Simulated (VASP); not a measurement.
# CsH (P1) in VASP: single point with r2SCAN

Aim: the single point of CsH with r2SCAN.

Program: VASP 6.6.1. These are calculated values, not measurements. Logs are shortened: lines on timing, memory, paths and dates and some standing lists are left out, and cuts for length are marked.

## 1. The cell of the first run

The typed cell holds 2 atoms: a = 4.494 Å, b = 4.579 Å, c = 4.508 Å, α = 60.93°, β = 59.37°, γ = 60.04°.

## 2. Single point, r2SCAN

POSCAR

```
CsH
1.0
    0.0318640000      3.1809850000      3.1739280000
    3.2182970000     -0.0511820000      3.2569740000
    3.1643410000      3.2100750000      0.0027740000
Cs H
1 1
Direct
    0.9968040000      0.9655330000      0.9964620000
    0.5302700000      0.4398200000      0.5212130000
```

INCAR.step1

```
SYSTEM = CsH
  PREC = Accurate
  ENCUT = 550
  ISMEAR = -1
  SIGMA = 0.1
  LREAL = .FALSE.
  LASPH = .TRUE.
  NELM = 120
  NBANDS = 12
  GGA = PE
  ALGO = Normal
  EDIFF = 1E-5
  LWAVE = .TRUE.
  LCHARG = .FALSE.
  GGA_COMPAT = .FALSE.
```

INCAR.step2

```
SYSTEM = CsH
  PREC = Accurate
  ENCUT = 550
  EDIFF = 1E-6
  ISMEAR = -1
  SIGMA = 0.1
  LREAL = .FALSE.
  LASPH = .TRUE.
  NELM = 120
  ALGO = Normal
  ISIF = 2
  LWAVE = .FALSE.
  LCHARG = .FALSE.
  METAGGA = R2SCAN
  LMIXTAU = .TRUE.
  NBANDS = 12
  ISTART = 1
  GGA_COMPAT = .FALSE.
```

KPOINTS

```
Automatic mesh
0
Gamma
  5 5 5
  0.5 0.5 0
```

Potentials or basis: VASP PAW PBE potentials, release 64 (Cs_sv, H).

The run is started by

```console
cat potpaw_PBE.64/Cs_sv/POTCAR potpaw_PBE.64/H/POTCAR > POTCAR
cp INCAR.step1 INCAR
mpirun -np 1 vasp_std > vasp.out
cp INCAR.step2 INCAR
mpirun -np 1 vasp_std > vasp.out
```

OUTCAR:

```text
SYSTEM = CsH
   PREC = Accurate
   ENCUT = 550
   EDIFF = 1E-6
   ISMEAR = -1
   LREAL = .FALSE.
   LASPH = .TRUE.
   NELM = 120
   ISIF = 2
   METAGGA = R2SCAN
   ISTART = 1

 ion  position               nearest neighbor table
   1  0.997  0.966  0.996-
   2  0.530  0.440  0.521-

  LATTYP: Found a triclinic cell.
 ALAT       =     4.5395104821
 B/A-ratio  =     1.0149646063
 C/A-ratio  =     0.9899124226
 COS(alpha) =     0.0021103503
 COS(beta)  =     0.4861132665
 COS(gamma) =     0.5251170278

  Lattice vectors:

 A1 = (   3.1864330000,  -3.2321670000,   0.0830460000)
 A2 = (   0.0539560000,  -3.2612570000,   3.2542000000)
 A3 = (  -0.0318640000,  -3.1809850000,  -3.1739280000)

Analysis of symmetry for initial positions (statically):
=====================================================================
 Subroutine PRICEL returns:
 Original cell was already a primitive cell.

 Routine SETGRP: Setting up the symmetry group for a
 triclinic supercell.

 Subroutine GETGRP returns: Found  1 space group operations
 (whereof  1 operations were pure point group operations)
 out of a pool of  2 trial point group operations.

The static configuration has the point symmetry C_1 .

Analysis of symmetry for dynamics (positions and initial velocities):
=====================================================================
 Subroutine PRICEL returns:
 Original cell was already a primitive cell.

 Routine SETGRP: Setting up the symmetry group for a
 triclinic supercell.

 Subroutine GETGRP returns: Found  1 space group operations
 (whereof  1 operations were pure point group operations)
 out of a pool of  2 trial point group operations.

The dynamic configuration has the point symmetry C_1 .

 Subroutine INISYM returns: Found  1 space group operations
 (whereof  1 operations are pure point group operations),
 and found     1 'primitive' translations

----------------------------------------------------------------------------------------

                                     Primitive cell

  volume of cell :      65.7261

  direct lattice vectors                    reciprocal lattice vectors
     0.031864000  3.180985000  3.173928000    -0.159073480  0.156669198  0.159646453
     3.218297000 -0.051182000  3.256974000     0.154881080 -0.152805484  0.151590339
     3.164341000  3.210075000  0.002774000     0.160101393  0.153833396 -0.155782739
[... 90 lines left out ...]
   ISIF   =      2    stress and relaxation
   ISYM   =      2    0-nonsym 1-usesym 2-fastsym
   POTIM  = 0.5000    time-step for ionic-motion
   TEBEG  =    0.0;   TEEND  =   0.0 temperature during run
   PSTRESS=    0.0 pullay stress
   NELECT =      10.0000    total number of electrons
   NUPDOWN=      -1.0000    fix difference up-down
   EMIN   =  10.00;   EMAX   =-10.00  energy-range for DOS
   EFERMI =   0.00;   METHOD = LEGACY
   ISMEAR =    -1;   SIGMA  =   0.10  broadening in eV -4-tet -1-fermi 0-gaus
   EFERMI_NEDOS =   21; number of points for ismear=-14 and -15
   IALGO  =     38    algorithm
   IMIX   =      4    mixing-type and parameters
     AMIX     =   0.40;   BMIX     =  1.00
     AMIX_MAG =   1.60;   BMIX_MAG =  1.00
  volume/ion in A,a.u.               =      32.86       221.77
  Fermi-wavevector in a.u.,A,eV,Ry     =   0.873968  1.651560 10.392408  0.763820
  Thomas-Fermi vector in A             =   1.993433
   LORBIT       =      0    0 simple, 1 ext, 2 COOP (PROOUT), +10 PAW based schemes
   METAGGA = R2SCAN    functional components
   LHFCALC =     F    Hartree Fock is set to
   AEXX    =    0.0000 exact exchange contribution
   IVDW    =     0    specifies the selected vdW correction
   LEPSILON=     F    determine dielectric tensor
   LRPA    =     F    only Hartree local field effects (RPA)
 non-spin polarized calculation
  energy-cutoff  :      550.00
  volume of cell :       65.73
 maximum number of plane-waves:      1941
 NGX is ok and might be reduce to    36

 number of electron      10.0000000 magnetization

 Free energy of the ion-electron system (eV)
  ---------------------------------------------------
  ext. energy  EPLUGINS =         0.00000000
  ---------------------------------------------------
  free energy    TOTEN  =       -28.97721015 eV

  energy without entropy =      -28.97721002  energy(sigma->0) =      -28.97721009

 E-fermi :   1.2258     XC(G=0):  -7.4979

 val. band max:       -0.2986181017   @ k =   0.5000   0.1000   0.0000
 cond. band min:       2.7218602288   @ k =   0.5000   0.1000   0.0000
 fundamental gap:      3.0204783305
 Fermi energy:         1.2258041960

 k-point     1 :       0.1000    0.1000   -0.0000
  band No.  band energies     occupation
      1     -22.2351      2.00000
      2      -8.4354      2.00000
      3      -8.3733      2.00000
      4      -8.3613      2.00000
      5      -1.6114      2.00000
      6       5.0860      0.00000
      7       5.4690      0.00000
      8       5.6545      0.00000
      9       5.8378      0.00000
     10       7.0288      0.00000
     11       7.5286      0.00000
     12       9.6659      0.00000
[... 331 lines left out ...]
 k-point    24 :       0.1000    0.5000    0.2000
  band No.  band energies     occupation
      1     -22.1715      2.00000
      2      -8.9951      2.00000
      3      -8.5576      2.00000
      4      -8.4498      2.00000
      5      -0.5373      2.00000
      6       3.2020      0.00000
      7       4.7161      0.00000
      8       5.7212      0.00000
      9       7.2623      0.00000
     10       8.1268      0.00000
     11       9.0016      0.00000
     12      10.1925      0.00000

 [... further k-points ...]

------------------------ aborting loop because EDIFF is reached ----------------------------------------

  FORCE on cell =-STRESS in cart. coord.  units (eV):
  Direction    XX          YY          ZZ          XY          YZ          ZX
  --------------------------------------------------------------------------------------
  -------------------------------------------------------------------------------------
  Total        0.0239496      0.0403238     -0.0789040      0.0184629      0.0426431     -0.0534937
  in kB        0.5838096      0.9829567     -1.9234097      0.4500632      1.0394927     -1.3039953
  external PRESSURE =      -0.1188812 kB  Pullay stress =       0.0000000 kB

 VOLUME and BASIS-vectors are now :
 -----------------------------------------------------------------------------
  energy-cutoff  :      550.00
  volume of cell :       65.73
      direct lattice vectors                 reciprocal lattice vectors
     0.031864000  3.180985000  3.173928000    -0.159073480  0.156669198  0.159646453
     3.218297000 -0.051182000  3.256974000     0.154881080 -0.152805484  0.151590339
     3.164341000  3.210075000  0.002774000     0.160101393  0.153833396 -0.155782739

 POSITION                                       TOTAL-FORCE (eV/Angst)
 -----------------------------------------------------------------------------------
      6.29228      6.32012      6.31126        -0.002244      0.106090      0.009785
      3.08166      3.33740      3.11697         0.002244     -0.106090     -0.009785
 -----------------------------------------------------------------------------------
    total drift:                                0.000009     -0.000027     -0.000016

  FREE ENERGIE OF THE ION-ELECTRON SYSTEM (eV)
  ---------------------------------------------------
  free  energy   TOTEN  =       -28.9772101528 eV

  energy  without entropy=      -28.9772100245  energy(sigma->0) =      -28.97721009
```

OUTCAR.step1:

```text
SYSTEM = CsH
   PREC = Accurate
   ENCUT = 550
   ISMEAR = -1
   LREAL = .FALSE.
   LASPH = .TRUE.
[... 586 lines left out ...]
      6.29228      6.32012      6.31126        -0.001811      0.089668      0.008691
      3.08166      3.33740      3.11697         0.001811     -0.089668     -0.008691
 -----------------------------------------------------------------------------------
    total drift:                                0.000011     -0.000088      0.000012

  FREE ENERGIE OF THE ION-ELECTRON SYSTEM (eV)
  ---------------------------------------------------
  free  energy   TOTEN  =        -4.5407955917 eV

  energy  without entropy=       -4.5407949397  energy(sigma->0) =       -4.54079527
```

Wall time 4.5 min (1 thread of Intel Xeon 8481C, shared host); peak memory 0.24 GiB.

What came out:

```
Free energy            : -28.9772 eV
Pressure               : 0.0 GPa
Largest force          : 0.107 eV/Å
Band gap on the k mesh : 3.02 eV
```

Forces on the atoms (eV/Å):
```
Cs  -0.002  0.106  0.010
H    0.002 -0.106 -0.010
```

Stress tensor (GPa, compression positive):
```
 0.06  0.05 -0.13
 0.05  0.10  0.10
-0.13  0.10 -0.19
```

Levels at points of the mesh, in eV from the valence-band top:
```
           k point  band 3  band 4  band 5  band 6  band 7  band 8
(0.50, 0.50, 0.00)   -8.30   -8.30   -0.98    3.65    6.11    8.26
```

Caveat: the PAW data sets were made with another functional, which shifts forces and pressure a little; spin-orbit coupling is left out, which moves the levels of the heavy elements; a shifted mesh leaves out Γ, where band edges can lie.
